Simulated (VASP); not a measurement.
Runs of VASP 6.6.1 on SbAs (rocksalt type). The structure is that of space group Fm-3m (No. 225), or close to it. The cells are those of the table. 

| task | cell | cutoff (eV) | gap on the mesh (eV) | pressure (GPa) |
| --- | --- | --- | --- | --- |
| single point | a = 4.093 Å, angles 60.0°, 2 atoms | 500 | none | 2.2 |
| electric field gradients | a = 4.216 Å, angles 60.0°, 2 atoms | 400 | none | (a) |
| electric field gradients | a = 4.051 Å, angles 60.0°, 2 atoms | 400 | none | 4.8 |
| relaxation of cell and atoms | relaxed from a = 3.798 Å, angles 60.0°, 2 atoms | 500 | none | 0.0 |
| single point | a = 4.135 Å, angles 60.0°, 2 atoms | 500 | none | 0.0 |

Alike in all rows: level PBE; potentials or basis VASP PAW PBE potentials, release 64 (Sb, As); no spin polarisation; k mesh 11 × 11 × 11; smearing fermi-dirac 0.05 eV.

Estimate the missing entries.

(a) -3.4.

Caveats: semilocal functionals underestimate gaps, and a narrow one can read as zero; spin-orbit coupling is left out, which moves the levels of the heavy elements; the cell stands under tension (at least some runs); the cell stands under pressure (at least some runs).

A k mesh can miss the band edges, and the runs leave out spin-orbit coupling on As, Sb.

A gap of «none» marks levels without a gap at the run's occupations.

Cost: 5 timed runs behind this (inputs of 2 atoms) needed 22 s to 2.2 min of wall time each (median 32 s), on one MPI rank of Intel Xeon (Emerald Rapids) or Intel Xeon 8481C. Among them: PBE single point (2 runs), 25 to 32 s each; PBE cell relaxation, 2.2 min. Launch command: `mpirun -np 1 vasp_std > vasp.out`. Each time covers all that its run computed. The hosts were shared with other jobs.
